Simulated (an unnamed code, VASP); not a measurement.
## One calculation of CaSn3N2, two programs

```xyz
6
Lattice="6.4594 0.0000 0.0000 -3.2297 5.5940 0.0000 0.0000 0.0000 3.6213" Properties=species:S:1:pos:R:3 pbc="T T T"
Ca    0.0000    0.0000    1.8106
Sn   -1.6148    2.7970    0.0000
Sn    3.2297    0.0000    0.0000
Sn    1.6148    2.7970    0.0000
N     0.0000    3.7293    1.8106
N     3.2297    1.8647    1.8106
```

Change from the starting cell: species swapped into the ScB2Ir3 type (P6/mmm, No. 191).

Alike in both runs: task relaxation of cell and atoms; functional PBE; k mesh 3 × 3 × 6; occupations gaussian, width 0.1 eV; no spin polarisation.

|  | VASP | unnamed code |
| --- | --- | --- |
| version | VASP 6.6.1 | unnamed code |
| potentials or method | VASP PAW PBE potentials, release 64 (Ca_sv, Sn_d, N) | scalar-relativistic, plane waves, PAW |
| plane-wave cutoff (eV) | 600 | 420 |
| valence electrons in the cell | 62 | 62 |

|  | VASP | unnamed code | unnamed code less VASP |
| --- | --- | --- | --- |
| gap on the k mesh at the Fermi level, each at its own relaxed structure (eV) | none | none | - |
| relaxed volume (Å³/atom) | 19.71 | 19.74 | +0.024 |
| relaxed length of the cell vector where the two differ most in proportion (Å) | 3.374 | 3.376 | +0.0016 |

A gap of «none» marks a metal or a gap that the smearing closes.

The k mesh is coarse, so the values compare programs but aren't converged.

Run times:

- unnamed code: 23 s of wall time on 1 thread of an Arm Neoverse V2, started by `dft run input.yaml --threads 1 --pin off --max-ram 2560MiB --backend cpu --events-out ev --progress --plain --runs-dir out`.

Each time is that of a single run on a host shared with other jobs, which can slow it. The unnamed code's time covers its whole relaxation, of 7 steps. The unnamed code was a development build. These times show the scale of the cost.
